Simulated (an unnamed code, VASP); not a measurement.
## WS2 in VASP and in the unnamed code

```xyz
3
Lattice="3.1811 0.0000 0.0000 -1.5905 2.7549 0.0000 0.0000 0.0000 16.1880" Properties=species:S:1:pos:R:3 pbc="T T T"
W     0.0000    1.8366    0.0000
S     1.5905    0.9183   14.6290
S     1.5905    0.9183    1.5589
```

Change from the starting cell: strain along c alone, the other axes held, atoms relaxed: -4.5 %.

Alike in both runs: functional r2SCAN; k mesh 12 × 12 × 2; occupations gaussian, width 0.02 eV; no spin polarisation.

The unnamed code relaxed the structure, and its values are those at the end. VASP's run is a single point on that final structure, the one shown.

```csv
,VASP,unnamed code
version,VASP 6.6.1,unnamed code
potentials or method,"VASP PAW PBE potentials, release 64 (W_sv, S)","scalar-relativistic, plane waves, PAW"
plane-wave cutoff (eV),520,500
valence electrons in the cell,26,26
```

|  | VASP | unnamed code | unnamed code less VASP |
| --- | --- | --- | --- |
| gap on the k mesh at the Fermi level (eV) | 1.91 | 1.89 | -0.015 |
| least direct gap on the mesh (eV) | 1.93 | 1.92 | -0.004 |
| rms of the force components (eV/Å) | 0.012 | 0.002 | -0.0100 |

VASP's potentials were made for PBE, not for r2SCAN. The functional is the same, so the differences come from potentials, cutoffs and numerics. The unnamed code's warnings: stress scf threshold loose.

Neither program's run includes spin-orbit coupling.

Cost of the runs:

|  | VASP | unnamed code |
| --- | --- | --- |
| wall time | not given | 100 s |
| run on | 1 core | 1 thread |
| processor | AMD EPYC 9R45 (Zen 5) | Intel Xeon at 2.7 GHz |
| launch command | `mpirun -np 1 vasp_std > vasp.out` | `dft run input.yaml --threads 1 --pin off --max-ram 2560MiB --backend cpu --events-out ev --progress --plain --runs-dir out` |

Each run was timed once on a host shared with other jobs, which can slow it. The unnamed code's time covers its whole relaxation, of 4 steps. The unnamed code was a development build. These times show the scale of the cost.
